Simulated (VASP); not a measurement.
# NaHF2 in VASP: a series of runs, part 2 of 2

VASP 6.6.1. The steps go on from the part before.

## 6. Single point, PBEsol (equal xy, yz and zx engineering shears of -0.5 %)

Input file INCAR:

```
SYSTEM = NaHF2
ALGO = Normal ; EDIFF = 1E-6
ENCUT = 520 ; GGA = PS
ISIF = 2 ; ISMEAR = 0
LASPH = .TRUE. ; LCHARG = .FALSE.
LREAL = .FALSE. ; LWAVE = .FALSE.
NBANDS = 19 ; NELM = 80
PREC = Accurate ; SIGMA = 0.01
```

Input file KPOINTS:

```
k-points
0
G
  8 8 8
  0 0 0
```

Input file POSCAR:

```
NaHF2
1.0
    1.7251357656      0.9882726343      4.5704382618
   -1.7530425643      0.9969680801      4.5791337076
   -0.0064229224     -2.0195704354      4.5823164617
Na H F
1 1 2
Direct
    0.0000000000      0.0000000000      0.0000000000
    0.5000000000      0.5000000000      0.5000000000
    0.4184191859      0.4169159723      0.4151200106
    0.5815808141      0.5830840277      0.5848799894
```

Potentials or basis: VASP PAW PBE potentials, release 64 (Na_pv, H, F).

Command:

```console
cat potpaw_PBE.64/Na_pv/POTCAR potpaw_PBE.64/H/POTCAR potpaw_PBE.64/F/POTCAR > POTCAR
mpirun -np 1 vasp_std > vasp.out
```

OUTCAR:

```text
SYSTEM = NaHF2
   EDIFF = 1E-6
   ENCUT = 520
   GGA = PS
   ISIF = 2
   ISMEAR = 0
   LASPH = .TRUE.
   LREAL = .FALSE.
   NELM = 80
   PREC = Accurate

 ion  position               nearest neighbor table
   1  0.000  0.000  0.000-   4 2.31   3 2.31   3 2.31   4 2.31   3 2.31   4 2.31
   2  0.500  0.500  0.500-   3 1.14   4 1.14
   3  0.418  0.417  0.415-   2 1.14   1 2.31   1 2.31   1 2.31
   4  0.582  0.583  0.585-   2 1.14   1 2.31   1 2.31   1 2.31

  LATTYP: Found a triclinic cell.
 ALAT       =     3.4782000684
 B/A-ratio  =     1.0021599974
 C/A-ratio  =     1.4329661805
 COS(alpha) =     0.0026788319
 COS(beta)  =     0.3433345051
 COS(gamma) =     0.5032376683

  Lattice vectors:

 A1 = (  -3.4781783299,   0.0086954458,   0.0086954458)
 A2 = (  -1.7466196419,   3.0165385155,  -0.0031827541)
 A3 = (  -1.7251357656,  -0.9882726343,  -4.5704382618)

Analysis of symmetry for initial positions (statically):
=====================================================================
 Subroutine PRICEL returns:
 Original cell was already a primitive cell.

 Routine SETGRP: Setting up the symmetry group for a
 triclinic supercell.

 Subroutine GETGRP returns: Found  2 space group operations
 (whereof  2 operations were pure point group operations)
 out of a pool of  2 trial point group operations.

The static configuration has the point symmetry S_2 .

Analysis of symmetry for dynamics (positions and initial velocities):
=====================================================================
 Subroutine PRICEL returns:
 Original cell was already a primitive cell.

 Routine SETGRP: Setting up the symmetry group for a
 triclinic supercell.

 Subroutine GETGRP returns: Found  2 space group operations
 (whereof  2 operations were pure point group operations)
[... 116 lines left out ...]
   PSTRESS=    0.0 pullay stress
   NELECT =      22.0000    total number of electrons
   NUPDOWN=      -1.0000    fix difference up-down
   EMIN   =  10.00;   EMAX   =-10.00  energy-range for DOS
   EFERMI =   0.00;   METHOD = LEGACY
   ISMEAR =     0;   SIGMA  =   0.01  broadening in eV -4-tet -1-fermi 0-gaus
   EFERMI_NEDOS =   21; number of points for ismear=-14 and -15
   IALGO  =     38    algorithm
   IMIX   =      4    mixing-type and parameters
     AMIX     =   0.40;   BMIX     =  1.00
     AMIX_MAG =   1.60;   BMIX_MAG =  1.00
  volume/ion in A,a.u.               =      11.99        80.90
  Fermi-wavevector in a.u.,A,eV,Ry     =   1.262614  2.385995 21.690334  1.594195
  Thomas-Fermi vector in A             =   2.396013
   LORBIT       =      0    0 simple, 1 ext, 2 COOP (PROOUT), +10 PAW based schemes
   GGA     = PS    functional components
   LHFCALC =     F    Hartree Fock is set to
   AEXX    =    0.0000 exact exchange contribution
   IVDW    =     0    specifies the selected vdW correction
   LEPSILON=     F    determine dielectric tensor
   LRPA    =     F    only Hartree local field effects (RPA)
 non-spin polarized calculation
 Gauss-broadening in eV      SIGMA  =   0.01
  energy-cutoff  :      520.00
  volume of cell :       47.96
 maximum number of plane-waves:      1315
 NGX is ok and might be reduce to    40
   NGX = 19   NGY = 19   NGZ = 19

 number of electron      22.0000003 magnetization

 Free energy of the ion-electron system (eV)
  ---------------------------------------------------
  ext. energy  EPLUGINS =         0.00000000
  ---------------------------------------------------
  free energy    TOTEN  =       -17.70285821 eV

  energy without entropy =      -17.70285821  energy(sigma->0) =      -17.70285821

 E-fermi :  -3.8748     XC(G=0):  -8.1729

 val. band max:       -3.9508196824   @ k =   0.5000   0.5000   0.5000
 cond. band min:       2.9242039413   @ k =   0.0000   0.0000   0.0000
 fundamental gap:      6.8750236237
 Fermi energy:        -3.8747770810

 k-point     1 :       0.0000    0.0000    0.0000
  band No.  band energies     occupation
      1     -24.3391      2.00000
      2     -23.2544      2.00000
      3     -22.2328      2.00000
      4     -22.2321      2.00000
      5     -22.0286      2.00000
      6      -8.8834      2.00000
[... 505 lines left out ...]
      6      -8.5359      2.00000
[... 11 lines left out ...]
     18      15.4766      0.00000
     19      16.1559      0.00000

 [... further k-points ...]
[... 5 lines left out ...]
  --------------------------------------------------------------------------------------
  -------------------------------------------------------------------------------------
  Total       -0.0693286     -0.0641448      0.1032268      0.0172204      0.0080774      0.0058988
  in kB       -2.3162640     -2.1430718      3.4487982      0.5753307      0.2698647      0.1970795
  external PRESSURE =      -0.3368459 kB  Pullay stress =       0.0000000 kB

 VOLUME and BASIS-vectors are now :
 -----------------------------------------------------------------------------
  energy-cutoff  :      520.00
  volume of cell :       47.96
      direct lattice vectors                 reciprocal lattice vectors
     1.725135766  0.988272634  4.570438262     0.288108968  0.166897316  0.073960712
    -1.753042564  0.996968080  4.579133708    -0.286911883  0.165456161  0.072519556
    -0.006422922 -2.019570435  4.582316462    -0.000649535 -0.331805927  0.071992057

 POSITION                                       TOTAL-FORCE (eV/Angst)
 -----------------------------------------------------------------------------------
      0.00000      0.00000      0.00000        -0.000000     -0.000000     -0.000000
     -0.01716     -0.01716      6.86594        -0.000000     -0.000000     -0.000000
     -0.01171     -0.00920      5.72368         0.000356      0.000551     -0.055281
     -0.02262     -0.02513      8.00820        -0.000356     -0.000551      0.055281
 -----------------------------------------------------------------------------------
    total drift:                                0.000000     -0.000000      0.000000

  FREE ENERGIE OF THE ION-ELECTRON SYSTEM (eV)
  ---------------------------------------------------
  free  energy   TOTEN  =       -17.7028582118 eV

  energy  without entropy=      -17.7028582118  energy(sigma->0) =      -17.70285821
```

Run time: 5.8 min. Hardware: 1 thread of Intel Xeon 6975P-C, shared host; peak memory 0.38 GiB.

Results:

* Free energy: -17.7029 eV
* Pressure: 0.0 GPa
* Largest force: 0.055 eV/Å
* Band gap on the k mesh: 6.88 eV, indirect (least direct gap 7.05 eV)

Forces on the atoms (eV/Å):
```
Na   0.000  0.000  0.000
H    0.000  0.000  0.000
F    0.000  0.001 -0.055
F    0.000 -0.001  0.055
```

Caveat: the cell differs from its parent crystal (equal xy, yz and zx engineering shears of -0.5 %); the PAW data sets were made with another functional, which shifts forces and pressure a little. A k mesh can miss the band edges.

## 7. The runs side by side

```csv
cell,k mesh,smearing,gap on the mesh (eV),pressure (GPa),largest force (eV/Å)
"a = 4.977 Å, angles 40.9°, 4 atoms",8 × 8 × 8,gaussian 0.01 eV,6.89,0.2,0.06
"a = 5.019 Å, angles 40.5°, 4 atoms",8 × 8 × 8,gaussian 0.01 eV,6.86,-0.3,0.06
"a = 5.023 Å, angles 40.7°, 4 atoms",8 × 8 × 8,gaussian 0.01 eV,6.83,-0.6,0.06
"a = 4.998 Å, angles 40.7°, 4 atoms",12 × 12 × 12,fermi-dirac 0.1 eV,6.88,0.0,0.06
"a = 4.984, b = 5.004, c = 5.008 Å, angles 40.8, 40.7, 40.8°, 4 atoms",8 × 8 × 8,gaussian 0.01 eV,6.88,0.0,0.06
```

Alike in all rows: task single point; level PBEsol; potentials or basis VASP PAW PBE potentials, release 64 (Na_pv, H, F); no spin polarisation; cutoff (eV) 520.

Caveats: the PAW data sets were made with another functional, which shifts forces and pressure a little.

Absolute energies hang on the potentials; compare differences alone.
